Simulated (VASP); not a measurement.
# K2S (Fm-3m) in VASP: notebook

Aim: see how the results for K2S move with the level of theory and the settings. Levels: LDA, PBEsol. Tasks: single point.

Everything below comes from runs of VASP 6.6.1. Logs are shortened: lines on timing, memory, paths and dates and some standing lists are left out, and cuts for length are marked.

### Step 1. The cell of the first run

Symmetry: Fm-3m, No. 225, cubic system. The conventional cell has a = 7.314 Å, b = 7.314 Å, c = 7.314 Å, α = 90.00°, β = 90.00°, γ = 90.00°. Within 4.2 Å of K (site symmetry -43m) lie 4 S at 3.17 Å and 6 K at 3.66 Å. Within 4.2 Å of S (site symmetry m-3m) lie 8 K at 3.17 Å.

### Step 2. Single point, LDA

File INCAR:

```
PREC = Accurate ; ENCUT = 500
EDIFF = 1E-6 ; ISMEAR = -1
SIGMA = 0.05 ; LREAL = F
LASPH = T ; NELM = 120
ALGO = Normal ; ISIF = 2
LWAVE = F ; LCHARG = F
GGA = CA ; NBANDS = 19
GGA_COMPAT = F
```

File KPOINTS:

```
Automatic mesh
0
Gamma
  6 6 6
```

File POSCAR:

```
K2S
1.0
    0.0000000000      3.6568395433      3.6568395433
    3.6568395433      0.0000000000      3.6568395433
    3.6568395433      3.6568395433      0.0000000000
K S
2 1
Direct
    0.2500000000      0.2500000000      0.2500000000
    0.7500000000      0.7500000000      0.7500000000
    0.0000000000      0.0000000000      0.0000000000
```

Potentials or basis: VASP PAW LDA potentials, release 64 (K_sv, S).

Run with:

```
$ cat potpaw_LDA.64/K_sv/POTCAR potpaw_LDA.64/S/POTCAR > POTCAR
$ mpirun -np 1 vasp_std > vasp.out
```

OUTCAR:

```text
PREC = Accurate
   ENCUT = 500
   EDIFF = 1E-6
   ISMEAR = -1
   LREAL = F
   LASPH = T
   NELM = 120
   ISIF = 2
   GGA = CA

 ion  position               nearest neighbor table
   1  0.250  0.250  0.250-   3 3.17   3 3.17   3 3.17   3 3.17   2 3.66   2 3.66   2 3.66   2 3.66
                             2 3.66   2 3.66
   2  0.750  0.750  0.750-   3 3.17   3 3.17   3 3.17   3 3.17   1 3.66   1 3.66   1 3.66   1 3.66
                             1 3.66   1 3.66
   3  0.000  0.000  0.000-   2 3.17   2 3.17   2 3.17   1 3.17   2 3.17   1 3.17   1 3.17   1 3.17

  LATTYP: Found a face centered cubic cell.
 ALAT       =     7.3136790866

  Lattice vectors:

 A1 = (   0.0000000000,   3.6568395433,   3.6568395433)
 A2 = (   3.6568395433,   0.0000000000,   3.6568395433)
 A3 = (   3.6568395433,   3.6568395433,   0.0000000000)

Analysis of symmetry for initial positions (statically):
=====================================================================
 Subroutine PRICEL returns:
 Original cell was already a primitive cell.

 Routine SETGRP: Setting up the symmetry group for a
 face centered cubic supercell.

 Subroutine GETGRP returns: Found 48 space group operations
 (whereof 48 operations were pure point group operations)
 out of a pool of 48 trial point group operations.

The static configuration has the point symmetry O_h .

Analysis of symmetry for dynamics (positions and initial velocities):
=====================================================================
 Subroutine PRICEL returns:
 Original cell was already a primitive cell.

 Routine SETGRP: Setting up the symmetry group for a
 face centered cubic supercell.

 Subroutine GETGRP returns: Found 48 space group operations
 (whereof 48 operations were pure point group operations)
 out of a pool of 48 trial point group operations.

The dynamic configuration has the point symmetry O_h .

 Subroutine INISYM returns: Found 48 space group operations
 (whereof 48 operations are pure point group operations),
 and found     1 'primitive' translations

----------------------------------------------------------------------------------------

                                     Primitive cell

  volume of cell :      97.8020

  direct lattice vectors                    reciprocal lattice vectors
     0.000000000  3.656839543  3.656839543    -0.136730090  0.136730090  0.136730090
     3.656839543  0.000000000  3.656839543     0.136730090 -0.136730090  0.136730090
     3.656839543  3.656839543  0.000000000     0.136730090  0.136730090 -0.136730090

  length of vectors
     5.171552078  5.171552078  5.171552078     0.236823463  0.236823463  0.236823463

  position of ions in fractional coordinates (direct lattice)
     0.250000000  0.250000000  0.250000000
     0.750000000  0.750000000  0.750000000
     0.000000000  0.000000000  0.000000000

  ion indices of the primitive-cell ions
   primitive index   ion index
                 1           1
                 2           2
                 3           3

----------------------------------------------------------------------------------------

 KPOINTS: Automatic mesh

Automatic generation of k-mesh.
 Grid dimensions read from file:
 generate k-points for:    6    6    6

 Generating k-lattice:

  Cartesian coordinates                     Fractional coordinates (reciprocal lattice)
    -0.022788348  0.022788348  0.022788348     0.166666667  0.000000000  0.000000000
     0.022788348 -0.022788348  0.022788348     0.000000000  0.166666667  0.000000000
     0.022788348  0.022788348 -0.022788348     0.000000000  0.000000000  0.166666667

  Length of vectors
     0.039470577  0.039470577  0.039470577

  Shift w.r.t. Gamma in fractional coordinates (k-lattice)
     0.000000000  0.000000000  0.000000000

 Subroutine IBZKPT returns following result:
 ===========================================

 Found     16 irreducible k-points:

 Following reciprocal coordinates:
            Coordinates               Weight
  0.000000  0.000000  0.000000      1.000000
  0.166667  0.000000  0.000000      8.000000
  0.333333  0.000000  0.000000      8.000000
  0.500000  0.000000  0.000000      4.000000
  0.166667  0.166667  0.000000      6.000000
  0.333333  0.166667  0.000000     24.000000
[... 8 lines left out ...]
 -0.333333  0.333333  0.166667     24.000000
 -0.333333  0.500000  0.166667     12.000000
   k-points           NKPTS =     16   k-points in BZ     NKDIM =     16   number of bands    NBANDS=     19
   number of dos      NEDOS =    301   number of ions     NIONS =      3
   total plane-waves  NPLWV =  64000
   dimension x,y,z NGX =    40 NGY =   40 NGZ =   40
   dimension x,y,z NGXF=    80 NGYF=   80 NGZF=   80
   ions per type =               2   1
   NGX,Y,Z   is equivalent  to a cutoff of  12.86, 12.86, 12.86 a.u.
   NGXF,Y,Z  is equivalent  to a cutoff of  25.72, 25.72, 25.72 a.u.
 SYSTEM =  unknown system
   PREC   = accura    normal or accurate (medium, high low for compatibility)
   ISTART =      0    job   : 0-new  1-cont  2-samecut
   ICHARG =      2    charge: 1-file 2-atom 10-const
   ISPIN  =      1    spin polarized calculation?
   LNONCOLLINEAR =      F non collinear calculations
   LSORBIT =      F    spin-orbit coupling
   LASPH  =      T    aspherical Exc in radial PAW
   ENCUT  =  500.0 eV  36.75 Ry    6.06 a.u.   9.43  9.43  9.43*2*pi/ulx,y,z
   NELM   =    120;   NELMIN=  2; NELMDL= -5     # of ELM steps
   EDIFF  = 0.1E-05   stopping-criterion for ELM
   LREAL  =      F    real-space projection
   EDIFFG = 0.1E-04   stopping-criterion for IOM
   NSW    =      0    number of steps for IOM
   IBRION =     -1    ionic relax: 0-MD 1-quasi-New 2-CG
   NFREE  =      0    steps in history (QN), initial steepest desc. (CG)
   ISIF   =      2    stress and relaxation
   ISYM   =      2    0-nonsym 1-usesym 2-fastsym
   POTIM  = 0.5000    time-step for ionic-motion
   TEBEG  =    0.0;   TEEND  =   0.0 temperature during run
   PSTRESS=    0.0 pullay stress
   NELECT =      24.0000    total number of electrons
   NUPDOWN=      -1.0000    fix difference up-down
   EMIN   =  10.00;   EMAX   =-10.00  energy-range for DOS
   EFERMI =   0.00;   METHOD = LEGACY
   ISMEAR =    -1;   SIGMA  =   0.05  broadening in eV -4-tet -1-fermi 0-gaus
   EFERMI_NEDOS =   21; number of points for ismear=-14 and -15
   IALGO  =     38    algorithm
   IMIX   =      4    mixing-type and parameters
     AMIX     =   0.40;   BMIX     =  1.00
     AMIX_MAG =   1.60;   BMIX_MAG =  1.00
  volume/ion in A,a.u.               =      32.60       220.00
  Fermi-wavevector in a.u.,A,eV,Ry     =   1.024934  1.936845 14.292787  1.050490
  Thomas-Fermi vector in A             =   2.158748
   LORBIT       =      0    0 simple, 1 ext, 2 COOP (PROOUT), +10 PAW based schemes
   GGA     = CA    functional components
   LHFCALC =     F    Hartree Fock is set to
   AEXX    =    0.0000 exact exchange contribution
   IVDW    =     0    specifies the selected vdW correction
   LEPSILON=     F    determine dielectric tensor
   LRPA    =     F    only Hartree local field effects (RPA)
 non-spin polarized calculation
  energy-cutoff  :      500.00
  volume of cell :       97.80
 maximum number of plane-waves:      2505
 NGX is ok and might be reduce to    40
   NGX = 19   NGY = 19   NGZ = 19

 number of electron      23.9999999 magnetization

 Free energy of the ion-electron system (eV)
  ---------------------------------------------------
  ext. energy  EPLUGINS =         0.00000000
  ---------------------------------------------------
  free energy    TOTEN  =       -10.39281183 eV

  energy without entropy =      -10.39281183  energy(sigma->0) =      -10.39281183

 E-fermi :   0.7595     XC(G=0):  -7.9563

 val. band max:       -0.4944758364   @ k =   0.5000   0.5000   0.0000
 cond. band min:       1.7026794730   @ k =   0.0000   0.0000   0.0000
 fundamental gap:      2.1971553094
 Fermi energy:         0.7594745805

 k-point     1 :       0.0000    0.0000    0.0000
  band No.  band energies     occupation
      1     -29.2453      2.00000
      2     -29.1423      2.00000
      3     -13.0955      2.00000
      4     -13.0955      2.00000
      5     -13.0955      2.00000
      6     -12.8156      2.00000
[... 11 lines left out ...]
     18       6.9168      0.00000
     19       7.8890      0.00000

 k-point     2 :       0.1667    0.0000    0.0000
  band No.  band energies     occupation
      1     -29.2381      2.00000
      2     -29.1489      2.00000
      3     -13.0896      2.00000
      4     -13.0794      2.00000
      5     -13.0794      2.00000
      6     -12.8705      2.00000
[... 11 lines left out ...]
     18       7.0601      0.00000
     19       7.3876      0.00000

 k-point     3 :       0.3333    0.0000    0.0000
  band No.  band energies     occupation
      1     -29.2186      2.00000
      2     -29.1671      2.00000
      3     -13.0879      2.00000
      4     -13.0337      2.00000
      5     -13.0337      2.00000
      6     -12.9619      2.00000
[... 11 lines left out ...]
     18       7.0958      0.00000
     19       7.0959      0.00000

 k-point     4 :       0.5000    0.0000    0.0000
  band No.  band energies     occupation
      1     -29.1926      2.00000
      2     -29.1925      2.00000
      3     -13.0999      2.00000
      4     -12.9911      2.00000
      5     -12.9724      2.00000
      6     -12.9724      2.00000
[... 231 lines left out ...]
     18       7.0202      0.00000
     19       7.4373      0.00000

 k-point    15 :      -0.3333    0.3333    0.1667
  band No.  band energies     occupation
      1     -29.1921      2.00000
      2     -29.1920      2.00000
      3     -13.2820      2.00000
      4     -13.1725      2.00000
      5     -12.9799      2.00000
      6     -12.9767      2.00000
[... 11 lines left out ...]
     18       6.6976      0.00000
     19       7.5136      0.00000

 k-point    16 :      -0.3333    0.5000    0.1667
  band No.  band energies     occupation
      1     -29.2004      2.00000
      2     -29.1834      2.00000
      3     -13.3298      2.00000
      4     -13.1943      2.00000
      5     -13.0746      2.00000
      6     -12.8749      2.00000
[... 11 lines left out ...]
     18       6.9364      0.00000
     19       7.3617      0.00000

------------------------ aborting loop because EDIFF is reached ----------------------------------------

  FORCE on cell =-STRESS in cart. coord.  units (eV):
  Direction    XX          YY          ZZ          XY          YZ          ZX
  --------------------------------------------------------------------------------------
  -------------------------------------------------------------------------------------
  Total       -0.6187191     -0.6187191     -0.6187191      0.0000000     -0.0000000     -0.0000000
  in kB      -10.1357623    -10.1357623    -10.1357623      0.0000000     -0.0000000     -0.0000000
  external PRESSURE =     -10.1357623 kB  Pullay stress =       0.0000000 kB

 VOLUME and BASIS-vectors are now :
 -----------------------------------------------------------------------------
  energy-cutoff  :      500.00
  volume of cell :       97.80
      direct lattice vectors                 reciprocal lattice vectors
     0.000000000  3.656839543  3.656839543    -0.136730090  0.136730090  0.136730090
     3.656839543  0.000000000  3.656839543     0.136730090 -0.136730090  0.136730090
     3.656839543  3.656839543  0.000000000     0.136730090  0.136730090 -0.136730090

 POSITION                                       TOTAL-FORCE (eV/Angst)
 -----------------------------------------------------------------------------------
      1.82842      1.82842      1.82842         0.000000      0.000000      0.000000
      5.48526      5.48526      5.48526        -0.000000     -0.000000     -0.000000
      0.00000      0.00000      0.00000         0.000000      0.000000      0.000000
 -----------------------------------------------------------------------------------
    total drift:                               -0.000000     -0.000000      0.000000

  FREE ENERGIE OF THE ION-ELECTRON SYSTEM (eV)
  ---------------------------------------------------
  free  energy   TOTEN  =       -10.3928118323 eV

  energy  without entropy=      -10.3928118322  energy(sigma->0) =      -10.39281183
```

Wall time 35 s (1 thread of Intel Xeon Platinum 8375C at 2.90GHz (Ice Lake), shared host); peak memory 0.19 GiB.

Results:

```yaml
Free_energy: -10.3928 eV
Pressure: -1.0 GPa
Band_gap_on_the_k_mesh: 2.20 eV (least direct gap 2.44 eV)
```

### Step 3. Single point, LDA

This run uses another cell than the first one, of 33.96 Å³/atom.

File INCAR:

```
SYSTEM = K2S
PREC     = Accurate       ! precision mode
ENCUT    = 500            ! plane-wave cutoff, eV
EDIFF    = 1E-6           ! SCF threshold, eV
ISMEAR   = -1             ! smearing method
SIGMA    = 0.05           ! smearing width, eV
LREAL    = .False.        ! projectors in reciprocal space
LASPH    = .True.         ! aspherical terms in the spheres
NELM     = 120            ! most SCF steps
ALGO     = Normal         ! electronic algorithm
ISIF     = 2              ! what is computed and relaxed
LWAVE    = .False.        ! write WAVECAR
LCHARG   = .False.        ! write CHGCAR
NBANDS   = 19             ! bands
GGA_COMPAT= .False.
```

File KPOINTS:

```
Automatic mesh
0
Gamma
  6 6 6
  0 0 0
```

File POSCAR:

```
K2S
1.0
    0.0000000000      3.7069394613      3.7069394613
    3.7069394613      0.0000000000      3.7069394613
    3.7069394613      3.7069394613      0.0000000000
K S
2 1
Direct
    0.2500000000      0.2500000000      0.2500000000
    0.7500000000      0.7500000000      0.7500000000
    0.0000000000      0.0000000000      0.0000000000
```

Potentials or basis: VASP PAW LDA potentials, release 64 (K_sv, S).

Run with:

```
$ cat potpaw_LDA.64/K_sv/POTCAR potpaw_LDA.64/S/POTCAR > POTCAR
$ mpirun -np 1 vasp_std > vasp.out
```

Wall time 33 s (1 thread of Intel Xeon Platinum 8375C at 2.90GHz (Ice Lake), shared host); peak memory 0.19 GiB.

It converged, with:

- Free energy: -10.3586 eV
- Pressure: -1.7 GPa
- Band gap on the k mesh: 2.10 eV (least direct gap 2.31 eV)

Levels at points of the mesh, in eV from the valence-band top:
```tsv
k point	band 10	band 11	band 12	band 13	band 14	band 15
(0.00, 0.00, 0.00)	-0.20	-0.20	-0.20	2.10	5.27	5.27
(0.50, 0.00, 0.00)	-0.66	-0.07	-0.07	4.50	4.74	5.61
(0.50, 0.50, 0.00)	-0.79	0.00	0.00	3.29	5.04	6.36
```

A k mesh can miss the band edges.

### Step 4. Single point, PBEsol

This run uses another cell than the first one, of 34.64 Å³/atom.

File INCAR:

```
ALGO     = Normal         # electronic algorithm
EDIFF    = 1E-6           # SCF threshold, eV
ENCUT    = 500            # plane-wave cutoff, eV
GGA      = PS             # functional
GGA_COMPAT= F            
ISIF     = 2              # what is computed and relaxed
ISMEAR   = -1             # smearing method
LASPH    = T              # aspherical terms in the spheres
LCHARG   = F              # write CHGCAR
LREAL    = F              # projectors in reciprocal space
LWAVE    = F              # write WAVECAR
NBANDS   = 19             # bands
NELM     = 120            # most SCF steps
PREC     = Accurate       # precision mode
SIGMA    = 0.05           # smearing width, eV
```

File KPOINTS:

```
k-points
0
Gamma
  6 6 6
```

File POSCAR:

```
K2S
1.0
    0.0000000000      3.7314894447      3.7314894447
    3.7314894447      0.0000000000      3.7314894447
    3.7314894447      3.7314894447      0.0000000000
K S
2 1
Direct
    0.2500000000      0.2500000000      0.2500000000
    0.7500000000      0.7500000000      0.7500000000
    0.0000000000      0.0000000000      0.0000000000
```

Potentials or basis: VASP PAW PBE potentials, release 64 (K_sv, S).

Run with:

```
$ cat potpaw_PBE.64/K_sv/POTCAR potpaw_PBE.64/S/POTCAR > POTCAR
$ mpirun -np 1 vasp_std > vasp.out
```

It took 45 s on 1 thread of Intel Xeon Platinum 8375C at 2.90GHz (Ice Lake), shared host; peak memory 0.23 GiB.

Results (log left out):

```yaml
Free_energy: -9.8505 eV
Pressure: -0.9 GPa
Band_gap_on_the_k_mesh: 2.22 eV (least direct gap 2.40 eV)
```

Levels at points of the mesh, in eV from the valence-band top:
```
           k point  band 9  band 10  band 11  band 12  band 13  band 14  band 15  band 16
(0.00, 0.00, 0.00)   -9.57    -0.18    -0.18    -0.18     2.22     5.41     5.41     7.37
(0.50, 0.00, 0.00)   -9.38    -0.62    -0.06    -0.06     4.59     4.83     5.73     5.73
(0.50, 0.50, 0.00)   -9.34    -0.74     0.00     0.00     3.41     5.18     6.43     6.55
```

Caveat: the PAW data sets were made with another functional, which shifts forces and pressure a little. A k mesh can miss the band edges.

### Step 5. Single point, LDA

This run uses another cell than the first one, of 35.32 Å³/atom.

File INCAR:

```
SYSTEM = K2S
PREC = Accurate
ENCUT = 500
EDIFF = 1E-6
ISMEAR = -1
SIGMA = 0.05
LREAL = .False.
LASPH = .True.
NELM = 120
ALGO = Normal
ISIF = 2
LWAVE = .False.
LCHARG = .False.
NBANDS = 19
GGA_COMPAT = .False.
```

File KPOINTS:

```
Automatic mesh
0
Gamma
  6 6 6
  0 0 0
```

File POSCAR:

```
K2S
1.0
    0.0000000000      3.7557205746      3.7557205746
    3.7557205746      0.0000000000      3.7557205746
    3.7557205746      3.7557205746      0.0000000000
K S
2 1
Direct
    0.2500000000      0.2500000000      0.2500000000
    0.7500000000      0.7500000000      0.7500000000
    0.0000000000      0.0000000000      0.0000000000
```

Potentials or basis: VASP PAW LDA potentials, release 64 (K_sv, S).

Run with:

```
$ cat potpaw_LDA.64/K_sv/POTCAR potpaw_LDA.64/S/POTCAR > POTCAR
$ mpirun -np 1 vasp_std > vasp.out
```

Run time: 36 s. Hardware: 1 thread of Intel Xeon Platinum 8375C at 2.90GHz (Ice Lake), shared host; peak memory 0.19 GiB.

The run converged. Its results:

```
Free energy            : -10.3084 eV
Pressure               : -2.3 GPa
Band gap on the k mesh : 2.01 eV (least direct gap 2.18 eV)
```

Levels at points of the mesh, in eV from the valence-band top:
```
           k point  band 10  band 11  band 12  band 13  band 14  band 15
(0.00, 0.00, 0.00)    -0.17    -0.17    -0.17     2.01     5.26     5.26
(0.50, 0.00, 0.00)    -0.64    -0.05    -0.05     4.43     4.57     5.56
(0.50, 0.50, 0.00)    -0.75     0.00     0.00     3.29     4.97     6.16
```

A k mesh can miss the band edges.

### Step 6. Summary

| level | potentials or basis | cell | gap on the mesh (eV) | pressure (GPa) |
| --- | --- | --- | --- | --- |
| LDA | VASP PAW LDA potentials, release 64 (K_sv, S) | a = 5.172 Å, angles 60.0°, 3 atoms | 2.20 | -1.0 |
| LDA | VASP PAW LDA potentials, release 64 (K_sv, S) | a = 5.242 Å, angles 60.0°, 3 atoms | 2.10 | -1.7 |
| PBEsol | VASP PAW PBE potentials, release 64 (K_sv, S) | a = 5.277 Å, angles 60.0°, 3 atoms | 2.22 | -0.9 |
| LDA | VASP PAW LDA potentials, release 64 (K_sv, S) | a = 5.311 Å, angles 60.0°, 3 atoms | 2.01 | -2.3 |

Alike in all rows: task single point; no spin polarisation; k mesh 6 × 6 × 6; cutoff (eV) 500; smearing fermi-dirac 0.05 eV.

Caveats: the PAW data sets were made with another functional, which shifts forces and pressure a little (at least some runs).

Total energies depend on the potentials used, so only differences within one code and one set of settings carry meaning.
